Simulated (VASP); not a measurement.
# Sb (R-3m) in VASP: further runs

Sb is run at these levels: LDA, HSE06, PBEsol; tasks: electric field gradients.

All numbers are computed with VASP 6.6.1; they aren't measurements. Logs are shortened: lines on timing, memory, paths and dates and some standing lists are left out, and cuts for length are marked.

### Step 1. The cell of the first run

Symmetry: R-3m, No. 166, trigonal system. The conventional cell has a = 4.308 Å, b = 4.308 Å, c = 11.274 Å, α = 90.00°, β = 90.00°, γ = 120.00°. Sb (site symmetry 3m) has 6 Sb at 2.91 to 3.35 Å within 3.8 Å.

### Step 2. Electric field gradients, LDA

The input, INCAR:

```
PREC     = Accurate       # precision mode
ENCUT    = 400            # plane-wave cutoff, eV
EDIFF    = 1E-8           # SCF threshold, eV
ISMEAR   = -1             # smearing method
SIGMA    = 0.05           # smearing width, eV
LREAL    = F              # projectors in reciprocal space
LASPH    = T              # aspherical terms in the spheres
NELM     = 120            # most SCF steps
ALGO     = Normal         # electronic algorithm
ISIF     = 2              # what is computed and relaxed
LWAVE    = F              # write WAVECAR
LCHARG   = F              # write CHGCAR
GGA      = CA             # functional
LEFG     = T            
NBANDS   = 12             # bands
GGA_COMPAT= F
```

The input, KPOINTS:

```
regular mesh
0
Gamma
  9 9 9
```

The input, POSCAR:

```
Sb
1.0
    2.1542000000      1.2437279499      3.7580000000
   -2.1542000000      1.2437279499      3.7580000000
    0.0000000000     -2.4874558998      3.7580000000
Sb
2
Direct
    0.2334900000      0.2334900000      0.2334900000
    0.7665100000      0.7665100000      0.7665100000
```

Potentials or basis: VASP PAW LDA potentials, release 64 (Sb).

On the command line:

```sh
$ cat potpaw_LDA.64/Sb/POTCAR > POTCAR
$ mpirun -np 1 vasp_std > vasp.out
```

OUTCAR:

```text
PREC = Accurate
   ENCUT = 400
   EDIFF = 1E-8
   ISMEAR = -1
   LREAL = F
   LASPH = T
   NELM = 120
   ISIF = 2
   GGA = CA

 ion  position               nearest neighbor table
   1  0.233  0.233  0.233-   2 2.91   2 2.91   2 2.91   2 3.35   2 3.35   2 3.35
   2  0.767  0.767  0.767-   1 2.91   1 2.91   1 2.91   1 3.35   1 3.35   1 3.35

  LATTYP: Found a trigonal (rhomboedric) cell.
 ALAT       =     4.5066618304
 COS(alpha) =     0.5430253624

  Lattice vectors:

 A1 = (   2.1542000000,   1.2437279499,   3.7580000000)
 A2 = (  -2.1542000000,   1.2437279499,   3.7580000000)
 A3 = (   0.0000000000,  -2.4874558998,   3.7580000000)

Analysis of symmetry for initial positions (statically):
=====================================================================
 Subroutine PRICEL returns:
 Original cell was already a primitive cell.

 Routine SETGRP: Setting up the symmetry group for a
 trigonal (rhombohedral) supercell.

 Subroutine GETGRP returns: Found 12 space group operations
 (whereof 12 operations were pure point group operations)
 out of a pool of 12 trial point group operations.

The static configuration has the point symmetry D_3d.

Analysis of symmetry for dynamics (positions and initial velocities):
=====================================================================
 Subroutine PRICEL returns:
 Original cell was already a primitive cell.

 Routine SETGRP: Setting up the symmetry group for a
 trigonal (rhombohedral) supercell.

 Subroutine GETGRP returns: Found 12 space group operations
 (whereof 12 operations were pure point group operations)
 out of a pool of 12 trial point group operations.

The dynamic configuration has the point symmetry D_3d.

 Subroutine INISYM returns: Found 12 space group operations
 (whereof 12 operations are pure point group operations),
 and found     1 'primitive' translations

----------------------------------------------------------------------------------------

                                     Primitive cell

  volume of cell :      60.4115

  direct lattice vectors                    reciprocal lattice vectors
     2.154200000  1.243727950  3.758000000     0.232104726  0.134005726  0.088699663
    -2.154200000  1.243727950  3.758000000    -0.232104726  0.134005726  0.088699663
     0.000000000 -2.487455900  3.758000000     0.000000000 -0.268011452  0.088699663

  length of vectors
     4.506661830  4.506661830  4.506661830     0.282307932  0.282307932  0.282307932

  position of ions in fractional coordinates (direct lattice)
     0.233490000  0.233490000  0.233490000
     0.766510000  0.766510000  0.766510000

  ion indices of the primitive-cell ions
   primitive index   ion index
                 1           1
                 2           2

----------------------------------------------------------------------------------------

 KPOINTS: regular mesh

Automatic generation of k-mesh.
 Grid dimensions read from file:
 generate k-points for:    9    9    9

 Generating k-lattice:

  Cartesian coordinates                     Fractional coordinates (reciprocal lattice)
     0.025789414  0.014889525  0.009855518     0.111111111  0.000000000  0.000000000
    -0.025789414  0.014889525  0.009855518     0.000000000  0.111111111  0.000000000
     0.000000000 -0.029779050  0.009855518     0.000000000  0.000000000  0.111111111

  Length of vectors
     0.031367548  0.031367548  0.031367548

  Shift w.r.t. Gamma in fractional coordinates (k-lattice)
     0.000000000  0.000000000  0.000000000

 Subroutine IBZKPT returns following result:
 ===========================================

 Found     85 irreducible k-points:

 Following reciprocal coordinates:
            Coordinates               Weight
  0.000000  0.000000  0.000000      1.000000
  0.111111  0.000000 -0.000000      6.000000
  0.222222 -0.000000 -0.000000      6.000000
  0.333333 -0.000000  0.000000      6.000000
  0.444444 -0.000000 -0.000000      6.000000
  0.111111  0.111111 -0.000000      6.000000
[... 16 lines left out ...]
 -0.333333  0.333333  0.000000      6.000000
  0.444444  0.444444 -0.000000      6.000000
 [... further k-points ...]
   k-points           NKPTS =     85   k-points in BZ     NKDIM =     85   number of bands    NBANDS=     12
   number of dos      NEDOS =    301   number of ions     NIONS =      2
   total plane-waves  NPLWV =  27000
   dimension x,y,z NGX =    30 NGY =   30 NGZ =   30
   dimension x,y,z NGXF=    60 NGYF=   60 NGZF=   60
   ions per type =               2
   NGX,Y,Z   is equivalent  to a cutoff of  11.07, 11.07, 11.07 a.u.
   NGXF,Y,Z  is equivalent  to a cutoff of  22.13, 22.13, 22.13 a.u.
 SYSTEM =  unknown system
   PREC   = accura    normal or accurate (medium, high low for compatibility)
   ISTART =      0    job   : 0-new  1-cont  2-samecut
   ICHARG =      2    charge: 1-file 2-atom 10-const
   ISPIN  =      1    spin polarized calculation?
   LNONCOLLINEAR =      F non collinear calculations
   LSORBIT =      F    spin-orbit coupling
   LASPH  =      T    aspherical Exc in radial PAW
   ENCUT  =  400.0 eV  29.40 Ry    5.42 a.u.   7.35  7.35  7.35*2*pi/ulx,y,z
   NELM   =    120;   NELMIN=  2; NELMDL= -5     # of ELM steps
   EDIFF  = 0.1E-07   stopping-criterion for ELM
   LREAL  =      F    real-space projection
   EDIFFG = 0.1E-06   stopping-criterion for IOM
   NSW    =      0    number of steps for IOM
   IBRION =     -1    ionic relax: 0-MD 1-quasi-New 2-CG
   NFREE  =      0    steps in history (QN), initial steepest desc. (CG)
   ISIF   =      2    stress and relaxation
   ISYM   =      2    0-nonsym 1-usesym 2-fastsym
   POTIM  = 0.5000    time-step for ionic-motion
   TEBEG  =    0.0;   TEEND  =   0.0 temperature during run
   PSTRESS=    0.0 pullay stress
   NELECT =      10.0000    total number of electrons
   NUPDOWN=      -1.0000    fix difference up-down
   EMIN   =  10.00;   EMAX   =-10.00  energy-range for DOS
   EFERMI =   0.00;   METHOD = LEGACY
   ISMEAR =    -1;   SIGMA  =   0.05  broadening in eV -4-tet -1-fermi 0-gaus
   EFERMI_NEDOS =   21; number of points for ismear=-14 and -15
   IALGO  =     38    algorithm
   IMIX   =      4    mixing-type and parameters
     AMIX     =   0.40;   BMIX     =  1.00
     AMIX_MAG =   1.60;   BMIX_MAG =  1.00
  volume/ion in A,a.u.               =      30.21       203.84
  Fermi-wavevector in a.u.,A,eV,Ry     =   0.898880  1.698637 10.993305  0.807985
  Thomas-Fermi vector in A             =   2.021644
   LORBIT       =      0    0 simple, 1 ext, 2 COOP (PROOUT), +10 PAW based schemes
   GGA     = CA    functional components
   LHFCALC =     F    Hartree Fock is set to
   AEXX    =    0.0000 exact exchange contribution
   IVDW    =     0    specifies the selected vdW correction
   LEPSILON=     F    determine dielectric tensor
   LRPA    =     F    only Hartree local field effects (RPA)
 non-spin polarized calculation
  energy-cutoff  :      400.00
  volume of cell :       60.41
 maximum number of plane-waves:      1111
 NGX is ok and might be reduce to    30

 number of electron      10.0000002 magnetization

 Free energy of the ion-electron system (eV)
  ---------------------------------------------------
  ext. energy  EPLUGINS =         0.00000000
  ---------------------------------------------------
  free energy    TOTEN  =        -9.62396182 eV

  energy without entropy =       -9.62243049  energy(sigma->0) =       -9.62319615

 E-fermi :   7.1095     XC(G=0):  -9.7174

 val. band max:        7.0415476843   @ k =   0.3333   0.2222   0.2222
 cond. band min:       7.1450566469   @ k =   0.4444  -0.0000  -0.0000
 fundamental gap:      0.1035089626
 Fermi energy:         7.1094557881

 k-point     1 :       0.0000    0.0000    0.0000
  band No.  band energies     occupation
      1      -5.6005      2.00000
      2       2.2484      2.00000
      3       5.0873      2.00000
      4       5.3492      2.00000
      5       5.3492      2.00000
      6       9.1859      0.00000
      7       9.8064      0.00000
      8       9.8064      0.00000
      9      12.2235      0.00000
     10      12.2235      0.00000
     11      12.3813      0.00000
     12      13.6893      0.00000
[... 331 lines left out ...]
 k-point    24 :       0.4444    0.4444   -0.0000
  band No.  band energies     occupation
      1      -3.3945      2.00000
      2      -0.8042      2.00000
      3       1.8857      2.00000
      4       3.4660      2.00000
      5       3.5337      2.00000
      6       8.7030      0.00000
      7      11.9345      0.00000
      8      12.5150      0.00000
      9      13.5204      0.00000
     10      15.5712      0.00000
     11      16.7152      0.00000
     12      17.7381      0.00000

 [... further k-points ...]

------------------------ aborting loop because EDIFF is reached ----------------------------------------

  FORCE on cell =-STRESS in cart. coord.  units (eV):
  Direction    XX          YY          ZZ          XY          YZ          ZX
  --------------------------------------------------------------------------------------
  -------------------------------------------------------------------------------------
  Total       -0.2748646     -0.2748646     -0.4563864      0.0000000      0.0000000      0.0000000
  in kB       -7.2897040     -7.2897040    -12.1038583      0.0000000      0.0000000      0.0000000
  external PRESSURE =      -8.8944221 kB  Pullay stress =       0.0000000 kB

 VOLUME and BASIS-vectors are now :
 -----------------------------------------------------------------------------
  energy-cutoff  :      400.00
  volume of cell :       60.41
      direct lattice vectors                 reciprocal lattice vectors
     2.154200000  1.243727950  3.758000000     0.232104726  0.134005726  0.088699663
    -2.154200000  1.243727950  3.758000000    -0.232104726  0.134005726  0.088699663
     0.000000000 -2.487455900  3.758000000     0.000000000 -0.268011452  0.088699663

 POSITION                                       TOTAL-FORCE (eV/Angst)
 -----------------------------------------------------------------------------------
      0.00000      0.00000      2.63237         0.000000      0.000000      0.098162
      0.00000      0.00000      8.64163         0.000000      0.000000     -0.098162
 -----------------------------------------------------------------------------------
    total drift:                                0.000000      0.000000     -0.000000

  FREE ENERGIE OF THE ION-ELECTRON SYSTEM (eV)
  ---------------------------------------------------
  free  energy   TOTEN  =        -9.6239618205 eV

  energy  without entropy=       -9.6224304874  energy(sigma->0) =       -9.62319615

 Electric field gradients (V/A^2)
---------------------------------------------------------------------
 ion       V_xx      V_yy      V_zz      V_xy      V_xz      V_yz
---------------------------------------------------------------------
   1      21.936    21.936   -43.872    -0.000    -0.000    -0.000
   2      21.936    21.936   -43.872     0.000    -0.000    -0.000
---------------------------------------------------------------------

 Electric field gradients after diagonalization (V/A^2)
 (convention: |V_zz| > |V_xx| > |V_yy|)
----------------------------------------------------------------------
 ion       V_xx      V_yy      V_zz     asymmetry (V_yy - V_xx)/ V_zz
----------------------------------------------------------------------
   1      21.936    21.936   -43.872       0.000
   2      21.936    21.936   -43.872       0.000
----------------------------------------------------------------------

           NMR quadrupolar parameters

 Cq : quadrupolar parameter    Cq=e*Q*V_zz/h
 eta: asymmetry parameters     (V_yy - V_xx)/ V_zz
 Q  : nuclear electric quadrupole moment in mb (millibarn)
----------------------------------------------------------------------
 ion       Cq(MHz)       eta       Q (mb)
----------------------------------------------------------------------
   1      -0.106       0.000       1.000
   2      -0.106       0.000       1.000
----------------------------------------------------------------------
```

It took 56 s on 1 thread of Intel Xeon (Emerald Rapids), shared host; peak memory 0.17 GiB.

What came out:

```yaml
Free_energy: -9.6240 eV
Pressure: -0.9 GPa
Largest_force: 0.098 eV/Å
Largest_electric_field_gradient_by_atom: Sb -43.9 V/Å²
```

Forces on the atoms (eV/Å):
```
Sb   0.000  0.000  0.098
Sb   0.000  0.000 -0.098
```

Electric field gradients, principal values (V/Å²):
| atom | least | middle | greatest (by size) |
| --- | --- | --- | --- |
| 1 Sb | 21.936 | 21.936 | -43.872 |
| 2 Sb | 21.936 | 21.936 | -43.872 |

Caveat: without QUAD_EFG the Cq values of the log hold for a quadrupole moment of 1 mb, not for the nuclei; spin-orbit coupling is left out, which moves the levels of the heavy elements.

[end of part 1 of 2]
